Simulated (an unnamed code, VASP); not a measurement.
## One calculation of Be3ZnSe4, two programs

```
CELL_PARAMETERS angstrom
5.57518 0.00000 0.00000
0.00000 5.57518 0.00000
0.00000 0.00000 5.57518
ATOMIC_POSITIONS crystal
Be 0.00000 0.50000 0.50000
Be 0.50000 0.00000 0.50000
Be 0.50000 0.50000 0.00000
Zn 0.50000 0.50000 0.50000
Se 0.00000 0.00000 0.00000
Se 0.50000 0.00000 0.00000
Se 0.00000 0.50000 0.00000
Se 0.00000 0.00000 0.50000
```

Alike in both runs: task relaxation of cell and atoms; functional PBE; k mesh 2 × 2 × 2; occupations gaussian, width 0.15 eV; no spin polarisation.

|  | VASP | unnamed code |
| --- | --- | --- |
| version | VASP 6.6.1 | unnamed code |
| potentials or method | VASP PAW PBE potentials, release 64 (Be, Zn, Se) | scalar-relativistic, plane waves, PAW |
| plane-wave cutoff (eV) | 600 | 420 |
| valence electrons in the cell | 42 | 82 |

The unnamed code gave:

| Item | Value |
| --- | --- |
| gap on the k mesh at the Fermi level, each at its own relaxed structure (eV) | none |
| relaxed volume (Å³/atom) | 17.63 |
| relaxed length of the cell vector where the two differ most in proportion (Å) | 5.205 |

Q: Which values does VASP return?

A: gap on the k mesh at the Fermi level, each at its own relaxed structure (eV): none; relaxed volume (Å³/atom): 17.57; relaxed length of the cell vector where the two differ most in proportion (Å): 5.200.

A gap of «none» marks a metal or a gap that the smearing closes. VASP's potentials hold 42 valence electrons a cell and the unnamed code's 82, so a difference there can come from the potentials and not from the codes.

The k mesh is coarse, so the values compare programs but aren't converged. Noted on VASP's run: the volume moved by over 15 %.

How long it took:

|  | VASP | unnamed code |
| --- | --- | --- |
| wall time | not given | 6.7 s |
| run on | 1 core | 1 thread |
| processor | Intel Xeon 8481C | Intel Xeon 6975P-C (Granite Rapids) |
| launch command | `mpirun -np 1 vasp_std > vasp.out` | `dft run input.yaml --threads 1 --pin off --max-ram 2560MiB --backend cpu --events-out ev --progress --plain --runs-dir out` |

Each time is that of a single run on a host shared with other jobs, which can slow it. The unnamed code's time covers its whole relaxation, of 5 steps. The unnamed code was a development build. These times show the scale of the cost.
